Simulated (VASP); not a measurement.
Here is a VASP 6.6.1 calculation.

File INCAR:

```
PREC = Accurate
ENCUT = 520
EDIFF = 1E-7
ISMEAR = 0
SIGMA = 0.1
LREAL = Auto
LASPH = True
NELM = 60
ALGO = Normal
ISIF = 2
LWAVE = False
LCHARG = False
LDIPOL = True
IDIPOL = 3
DIPOL = 0.5 0.5 0.297
GGA = PE
NBANDS = 40
```

The input KPOINTS:

```
regular mesh
0
Gamma
  5 4 1
```

The input POSCAR:

```
Al8H
1.0
    5.7135165837      0.0000000000      0.0000000000
    0.0000000000      8.0801326415      0.0000000000
    0.0000000000      0.0000000000     22.2432786975
Al H
16 2
Direct
    0.2500000000      0.2500000000      0.1798296040
    0.2500000000      0.7500000000      0.1798296040
    0.7500000000      0.2500000000      0.1798296040
    0.7500000000      0.7500000000      0.1798296040
    0.0000000000      0.0000000000      0.2440458181
    0.0000000000      0.5000000000      0.2440458181
    0.5000000000      0.0000000000      0.2440458181
    0.5000000000      0.5000000000      0.2440458181
    0.2500000000      0.2500000000      0.3102598702
    0.2500000000      0.7500000000      0.3102598702
    0.7500000000      0.2500000000      0.3102598702
    0.7500000000      0.7500000000      0.3102598702
    0.0000000000      0.0000000000      0.3705963860
    0.0000000000      0.5000000000      0.3705963860
    0.5000000000      0.0000000000      0.3705963860
    0.5000000000      0.5000000000      0.3705963860
    0.2500000000      0.1574891424      0.4627590580
    0.2500000000      0.3425108576      0.4627590580
```

Potentials or basis: VASP PAW PBE potentials, release 64 (Al, H).

Command:

```sh
$ cat potpaw_PBE.64/Al/POTCAR potpaw_PBE.64/H/POTCAR > POTCAR
$ mpirun -np 1 vasp_std > vasp.out
```

Problem. What does it give for the largest force?

Solution. 2.606 eV/Å.

Problem. What does it give for the band gap on the k mesh?

Solution. Zero (bands 25 and 26 overlap by 0.54 eV).

Forces in eV/Å, atoms in the order of the input:
```
Al   0.000  0.000  0.213
Al   0.000  0.000  0.191
Al   0.000  0.000  0.131
Al   0.000  0.000  0.196
Al  -0.035  0.002 -0.208
Al  -0.035 -0.002 -0.208
Al   0.035  0.002 -0.208
Al   0.035 -0.002 -0.208
Al   0.000  0.000 -0.100
Al   0.000  0.000  0.042
Al   0.000  0.000 -0.009
Al   0.000  0.000 -0.002
Al   0.022  0.075  0.205
Al   0.022 -0.075  0.205
Al  -0.022  0.075  0.205
Al  -0.022 -0.075  0.205
H    0.000  2.586 -0.325
H    0.000 -2.586 -0.325
```

Run time: the PBE single point behind this (18 atoms in its input) took 18 min (wall time) on one MPI rank of Intel Xeon Platinum 8259CL (Skylake/Cascade Lake). The host was shared with other jobs.
